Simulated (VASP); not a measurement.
# CmC (Fm-3m) in VASP: single point with PBEsol

Aim: the single point of CmC with PBEsol.

Everything below comes from runs of VASP 6.6.1. Logs are shortened: lines on timing, memory, paths and dates and some standing lists are left out, and cuts for length are marked.

**1. The cell of the first run**

The structure is cubic, space group Fm-3m (No. 225). Conventional cell: a = 5.001 Å, b = 5.001 Å, c = 5.001 Å, α = 90.00°, β = 90.00°, γ = 90.00°. Within 3.3 Å of Cm (site symmetry m-3m) lie 6 C at 2.50 Å. Within 3.3 Å of C (site symmetry m-3m) lie 6 Cm at 2.50 Å.

**2. Single point, PBEsol, collinear spin**

File POSCAR:

```
CmC
1.0
    0.0000000000      2.5004506125      2.5004506125
    2.5004506125      0.0000000000      2.5004506125
    2.5004506125      2.5004506125      0.0000000000
Cm C
1 1
Direct
    0.5000000000      0.5000000000      0.5000000000
    0.0000000000      0.0000000000      0.0000000000
```

File INCAR.step1:

```
PREC     = Accurate       # precision mode
ENCUT    = 520            # plane-wave cutoff, eV
EDIFF    = 1E-6           # SCF threshold, eV
ISMEAR   = 0              # smearing method
SIGMA    = 0.05           # smearing width, eV
LREAL    = F              # projectors in reciprocal space
LASPH    = T              # aspherical terms in the spheres
NELM     = 150            # most SCF steps
ALGO     = Normal         # electronic algorithm
ISIF     = 2              # what is computed and relaxed
LWAVE    = F              # write WAVECAR
LCHARG   = T              # write CHGCAR
ISPIN    = 2              # spin polarisation
MAGMOM   = 6.66 0         # initial moments
LMAXMIX  = 6              # l up to which the mixer works
GGA      = PS             # functional
NBANDS   = 22             # bands
```

File KPOINTS.step1:

```
Automatic mesh
0
Gamma
  10 10 10
```

File INCAR.step2:

```
PREC     = Accurate       # precision mode
ENCUT    = 520            # plane-wave cutoff, eV
EDIFF    = 1E-6           # SCF threshold, eV
ISMEAR   = -5             # smearing method
SIGMA    = 0.05           # smearing width, eV
LREAL    = F              # projectors in reciprocal space
LASPH    = T              # aspherical terms in the spheres
NELM     = 150            # most SCF steps
ALGO     = Normal         # electronic algorithm
ISIF     = 2              # what is computed and relaxed
LWAVE    = F              # write WAVECAR
LCHARG   = F              # write CHGCAR
ISPIN    = 2              # spin polarisation
MAGMOM   = 6.66 0         # initial moments
LORBIT   = 11             # projections on sites
LMAXMIX  = 6              # l up to which the mixer works
GGA      = PS             # functional
NEDOS    = 1001           # points of the DOS
ICHARG   = 11             # starting density
```

File KPOINTS.step2:

```
Automatic mesh
0
Gamma
  15 15 15
```

Potentials or basis: VASP PAW PBE potentials, release 64 (Cm, C).

Started as:

```
$ cat potpaw_PBE.64/Cm/POTCAR potpaw_PBE.64/C/POTCAR > POTCAR
$ cp INCAR.step1 INCAR
$ cp KPOINTS.step1 KPOINTS
$ mpirun -np 1 vasp_std > vasp.out
$ cp INCAR.step2 INCAR
$ cp KPOINTS.step2 KPOINTS
$ mpirun -np 1 vasp_std > vasp.out
```

OUTCAR:

```text
PREC = Accurate
   ENCUT = 520
   EDIFF = 1E-6
   ISMEAR = -5
   LREAL = F
   LASPH = T
   NELM = 150
   ISIF = 2
   ISPIN = 2
   LORBIT = 11
   GGA = PS
   ICHARG = 11

 ion  position               nearest neighbor table
   1  0.500  0.500  0.500-   2 2.50   2 2.50   2 2.50   2 2.50   2 2.50   2 2.50
   2  0.000  0.000  0.000-   1 2.50   1 2.50   1 2.50   1 2.50   1 2.50   1 2.50

  LATTYP: Found a face centered cubic cell.
 ALAT       =     5.0009012250

  Lattice vectors:

 A1 = (   0.0000000000,   2.5004506125,   2.5004506125)
 A2 = (   2.5004506125,   0.0000000000,   2.5004506125)
 A3 = (   2.5004506125,   2.5004506125,   0.0000000000)

Analysis of symmetry for initial positions (statically):
=====================================================================
 Subroutine PRICEL returns:
 Original cell was already a primitive cell.

 Routine SETGRP: Setting up the symmetry group for a
 face centered cubic supercell.

 Subroutine GETGRP returns: Found 48 space group operations
 (whereof 48 operations were pure point group operations)
 out of a pool of 48 trial point group operations.

The static configuration has the point symmetry O_h .

Analysis of symmetry for dynamics (positions and initial velocities):
=====================================================================
 Subroutine PRICEL returns:
 Original cell was already a primitive cell.

 Routine SETGRP: Setting up the symmetry group for a
 face centered cubic supercell.

 Subroutine GETGRP returns: Found 48 space group operations
 (whereof 48 operations were pure point group operations)
 out of a pool of 48 trial point group operations.

The dynamic configuration has the point symmetry O_h .

Analysis of structural, dynamic, and magnetic symmetry:
=====================================================================
 Subroutine PRICEL returns:
 Original cell was already a primitive cell.

 Routine SETGRP: Setting up the symmetry group for a
 face centered cubic supercell.

 Subroutine GETGRP returns: Found 48 space group operations
 (whereof 48 operations were pure point group operations)
 out of a pool of 48 trial point group operations.

The overall configuration has the point symmetry O_h .

 Subroutine INISYM returns: Found 48 space group operations
 (whereof 48 operations are pure point group operations),
 and found     1 'primitive' translations

----------------------------------------------------------------------------------------

                                     Primitive cell

  volume of cell :      31.2669

  direct lattice vectors                    reciprocal lattice vectors
     0.000000000  2.500450612  2.500450612    -0.199963957  0.199963957  0.199963957
     2.500450612  0.000000000  2.500450612     0.199963957 -0.199963957  0.199963957
     2.500450612  2.500450612  0.000000000     0.199963957  0.199963957 -0.199963957

  length of vectors
     3.536171168  3.536171168  3.536171168     0.346347734  0.346347734  0.346347734

  position of ions in fractional coordinates (direct lattice)
     0.500000000  0.500000000  0.500000000
     0.000000000  0.000000000  0.000000000

  ion indices of the primitive-cell ions
   primitive index   ion index
                 1           1
                 2           2

----------------------------------------------------------------------------------------

 KPOINTS: Automatic mesh

Automatic generation of k-mesh.
 Grid dimensions read from file:
 generate k-points for:   15   15   15

 Generating k-lattice:

  Cartesian coordinates                     Fractional coordinates (reciprocal lattice)
    -0.013330930  0.013330930  0.013330930     0.066666667  0.000000000  0.000000000
     0.013330930 -0.013330930  0.013330930     0.000000000  0.066666667  0.000000000
     0.013330930  0.013330930 -0.013330930     0.000000000  0.000000000  0.066666667

  Length of vectors
     0.023089849  0.023089849  0.023089849

  Shift w.r.t. Gamma in fractional coordinates (k-lattice)
     0.000000000  0.000000000  0.000000000

 TETIRR: Found    484 inequivalent tetrahedra from    20250

 Subroutine IBZKPT returns following result:
 ===========================================

 Found    120 irreducible k-points:

 Following reciprocal coordinates:
            Coordinates               Weight
  0.000000  0.000000  0.000000      1.000000
  0.066667  0.000000  0.000000      8.000000
  0.133333  0.000000  0.000000      8.000000
  0.200000  0.000000  0.000000      8.000000
  0.266667  0.000000  0.000000      8.000000
  0.333333  0.000000  0.000000      8.000000
[... 16 lines left out ...]
  0.133333  0.133333  0.000000      6.000000
  0.200000  0.133333  0.000000     24.000000
 [... further k-points ...]
   k-points           NKPTS =    120   k-points in BZ     NKDIM =    120   number of bands    NBANDS=     18
   number of dos      NEDOS =   1001   number of ions     NIONS =      2
   total plane-waves  NPLWV =  21952
   dimension x,y,z NGX =    28 NGY =   28 NGZ =   28
   dimension x,y,z NGXF=    56 NGYF=   56 NGZF=   56
   ions per type =               1   1
   NGX,Y,Z   is equivalent  to a cutoff of  13.16, 13.16, 13.16 a.u.
   NGXF,Y,Z  is equivalent  to a cutoff of  26.33, 26.33, 26.33 a.u.
 SYSTEM =  unknown system
   PREC   = accura    normal or accurate (medium, high low for compatibility)
   ISTART =      0    job   : 0-new  1-cont  2-samecut
   ICHARG =     11    charge: 1-file 2-atom 10-const
   ISPIN  =      2    spin polarized calculation?
   LNONCOLLINEAR =      F non collinear calculations
   LSORBIT =      F    spin-orbit coupling
   LASPH  =      T    aspherical Exc in radial PAW
   ENCUT  =  520.0 eV  38.22 Ry    6.18 a.u.   6.57  6.57  6.57*2*pi/ulx,y,z
   NELM   =    150;   NELMIN=  2; NELMDL=  0     # of ELM steps
   EDIFF  = 0.1E-05   stopping-criterion for ELM
   LREAL  =      F    real-space projection
   EDIFFG = 0.1E-04   stopping-criterion for IOM
   NSW    =      0    number of steps for IOM
   IBRION =     -1    ionic relax: 0-MD 1-quasi-New 2-CG
   NFREE  =      0    steps in history (QN), initial steepest desc. (CG)
   ISIF   =      2    stress and relaxation
   ISYM   =      2    0-nonsym 1-usesym 2-fastsym
   POTIM  = 0.5000    time-step for ionic-motion
   TEBEG  =    0.0;   TEEND  =   0.0 temperature during run
   PSTRESS=    0.0 pullay stress
   NELECT =      22.0000    total number of electrons
   NUPDOWN=      -1.0000    fix difference up-down
   EMIN   =  10.00;   EMAX   =-10.00  energy-range for DOS
   EFERMI =   0.00;   METHOD = LEGACY
   ISMEAR =    -5;   SIGMA  =   0.05  broadening in eV -4-tet -1-fermi 0-gaus
   EFERMI_NEDOS =   21; number of points for ismear=-14 and -15
   IALGO  =     38    algorithm
   IMIX   =      4    mixing-type and parameters
     AMIX     =   0.40;   BMIX     =  1.00
     AMIX_MAG =   1.60;   BMIX_MAG =  1.00
  volume/ion in A,a.u.               =      15.63       105.50
  Fermi-wavevector in a.u.,A,eV,Ry     =   1.456087  2.751606 28.846943  2.120191
  Thomas-Fermi vector in A             =   2.573046
   LORBIT       =     11    0 simple, 1 ext, 2 COOP (PROOUT), +10 PAW based schemes
   GGA     = PS    functional components
   LHFCALC =     F    Hartree Fock is set to
   AEXX    =    0.0000 exact exchange contribution
   IVDW    =     0    specifies the selected vdW correction
   LEPSILON=     F    determine dielectric tensor
   LRPA    =     F    only Hartree local field effects (RPA)
 spin polarized calculation
 Fermi weights with tetrahedron method with Bloechl corrections
  energy-cutoff  :      520.00
  volume of cell :       31.27
 maximum number of plane-waves:       877

 number of electron      22.0000000 magnetization       6.2703525

 Free energy of the ion-electron system (eV)
  ---------------------------------------------------
  ext. energy  EPLUGINS =         0.00000000
  ---------------------------------------------------
  free energy    TOTEN  =       -27.66231931 eV

  energy without entropy =      -27.66231931  energy(sigma->0) =      -27.66231931

 E-fermi :   9.6698     XC(G=0): -12.3800

 val. band max:        9.6900615197   @ k =  -0.4000   0.4000   0.0000
 cond. band min:       9.7046594539   @ k =   0.3333   0.3333   0.0000
 fundamental gap:      0.0145979342
 Fermi energy:         9.6697781848

 spin component 1

 k-point     1 :       0.0000    0.0000    0.0000
  band No.  band energies     occupation
      1     -40.9293      1.00000
      2     -10.1842      1.00000
      3     -10.1842      1.00000
      4     -10.1842      1.00000
      5      -0.5796      1.00000
      6       7.2972      1.00000
[... 10 lines left out ...]
     17      12.8413      0.00000
     18      12.8413      0.00000
[... 463 lines left out ...]
 k-point    24 :       0.2000    0.1333    0.0000
  band No.  band energies     occupation
      1     -40.9072      1.00000
      2     -10.6427      1.00000
      3     -10.3079      1.00000
      4     -10.2923      1.00000
      5       0.4351      1.00000
      6       6.8280      1.00000
[... 10 lines left out ...]
     17      14.6168      0.00000
     18      14.7301      0.00000

 [... further k-points ...]

 spin component 2

 k-point     1 :       0.0000    0.0000    0.0000
  band No.  band energies     occupation
      1     -37.5261      1.00000
      2      -7.6454      1.00000
      3      -7.6454      1.00000
      4      -7.6454      1.00000
      5      -0.6283      1.00000
      6       9.1502      1.00000
[... 10 lines left out ...]
     17      14.2041      0.00000
     18      14.2041      0.00000
[... 463 lines left out ...]
 k-point    24 :       0.2000    0.1333    0.0000
  band No.  band energies     occupation
      1     -37.4985      1.00000
      2      -8.2610      1.00000
      3      -7.7959      1.00000
      4      -7.7756      1.00000
      5       0.4717      1.00000
      6       7.7031      1.00000
[... 10 lines left out ...]
     17      15.8218      0.00000
     18      15.8721      0.00000

 [... further k-points ...]

------------------------ aborting loop because EDIFF is reached ----------------------------------------

  FORCE on cell =-STRESS in cart. coord.  units (eV):
  Direction    XX          YY          ZZ          XY          YZ          ZX
  --------------------------------------------------------------------------------------
  -------------------------------------------------------------------------------------
  Total       -0.9553192     -0.9553192     -0.9553192      0.0000000     -0.0000000      0.0000000
  in kB      -48.9524276    -48.9524276    -48.9524276      0.0000000     -0.0000000      0.0000000
  external PRESSURE =     -48.9524276 kB  Pullay stress =       0.0000000 kB

 VOLUME and BASIS-vectors are now :
 -----------------------------------------------------------------------------
  energy-cutoff  :      520.00
  volume of cell :       31.27
      direct lattice vectors                 reciprocal lattice vectors
     0.000000000  2.500450612  2.500450612    -0.199963957  0.199963957  0.199963957
     2.500450612  0.000000000  2.500450612     0.199963957 -0.199963957  0.199963957
     2.500450612  2.500450612  0.000000000     0.199963957  0.199963957 -0.199963957

 POSITION                                       TOTAL-FORCE (eV/Angst)
 -----------------------------------------------------------------------------------
      2.50045      2.50045      2.50045        -0.000000     -0.000000      0.000000
      0.00000      0.00000      0.00000         0.000000      0.000000     -0.000000
 -----------------------------------------------------------------------------------
    total drift:                                0.000000      0.000000      0.000000

  FREE ENERGIE OF THE ION-ELECTRON SYSTEM (eV)
  ---------------------------------------------------
  free  energy   TOTEN  =       -27.6623193064 eV

  energy  without entropy=      -27.6623193064  energy(sigma->0) =      -27.66231931

 total charge

# of ion       s       p       d       f       tot
--------------------------------------------------
    1        2.195   6.277   1.020   6.868  16.361
    2        0.899   1.388   0.000   0.000   2.287
--------------------------------------------------
tot          3.095   7.665   1.020   6.868  18.648

 magnetization (x)

# of ion       s       p       d       f       tot
--------------------------------------------------
    1        0.016  -0.061   0.169   6.210   6.334
    2       -0.025  -0.237   0.000   0.000  -0.261
--------------------------------------------------
tot         -0.008  -0.298   0.169   6.210   6.073
```

Wall time 81 s (1 thread of Intel Xeon 6975P-C (Granite Rapids), shared host); peak memory 0.28 GiB.

What came out:

| Item | Value |
| --- | --- |
| Net moment | 6.27 μB per cell |
| Site moments | Cm +6.33; C -0.26 μB |
| Valence electrons inside the program's atomic spheres | Cm 16.36; C 2.29 |

Levels at points of the mesh, in eV from the Fermi level:
Spin up:
```csv
k point,band 11,band 12,band 13,band 14,band 15,band 16,band 17,band 18
"(0.00, 0.00, 0.00)",-1.10,-1.10,2.46,2.46,2.46,3.17,3.17,3.17
```
Spin down:
| k point | band 6 | band 7 | band 8 | band 9 | band 10 | band 11 |
| --- | --- | --- | --- | --- | --- | --- |
| (0.00, 0.00, 0.00) | -0.52 | -0.52 | -0.52 | 1.43 | 2.59 | 2.59 |

Caveat: the magnetic or orbital state may not be the lowest; the PAW data sets were made with another functional, which shifts forces and pressure a little; spin-orbit coupling is left out, which moves the levels of the heavy elements.
